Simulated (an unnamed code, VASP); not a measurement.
**One calculation of Ge2N, two programs**

```xyz
3
Lattice="2.6549 -3.6334 0.0000 2.6549 3.6334 0.0000 0.0000 0.0000 2.8550" Properties=species:S:1:pos:R:3 pbc="T T T"
Ge    2.6549    2.1988    0.0000
Ge    2.6549   -2.1988    0.0000
N     0.0000    0.0000    1.4275
```

Alike in both runs: functional PBE; k mesh 12 × 12 × 16; occupations gaussian, width 0.1 eV; no spin polarisation.

The unnamed code relaxed the structure, and its values are those at the end. VASP's run is a single point on that final structure, the one shown.

```csv
,VASP,unnamed code
version,VASP 6.6.1,unnamed code
potentials or method,"VASP PAW PBE potentials, release 64 (Ge_d, N)","scalar-relativistic, plane waves, PAW"
plane-wave cutoff (eV),520,420
valence electrons in the cell,33,33
```

|  | VASP | unnamed code | unnamed code less VASP |
| --- | --- | --- | --- |
| gap on the k mesh at the Fermi level (eV) | none | none | - |
| pressure (GPa) | 0.0 | 0.0 | +0.02 |
| rms of the force components (eV/Å) | 0.009 | 0.001 | -0.0078 |

A gap of «none» marks a metal or a gap that the smearing closes. The functional is the same, so the differences come from potentials, cutoffs and numerics.

Cost of the runs:

- unnamed code: 142 s of wall time on 1 thread of an Arm Neoverse V2, started by `dft run input.yaml --threads 1 --pin off --max-ram 2560MiB --backend cpu --events-out ev --progress --plain --runs-dir out`.

Each run was timed once on a host shared with other jobs, which can slow it. The unnamed code's time covers its whole relaxation, of 6 steps. The unnamed code was a development build.
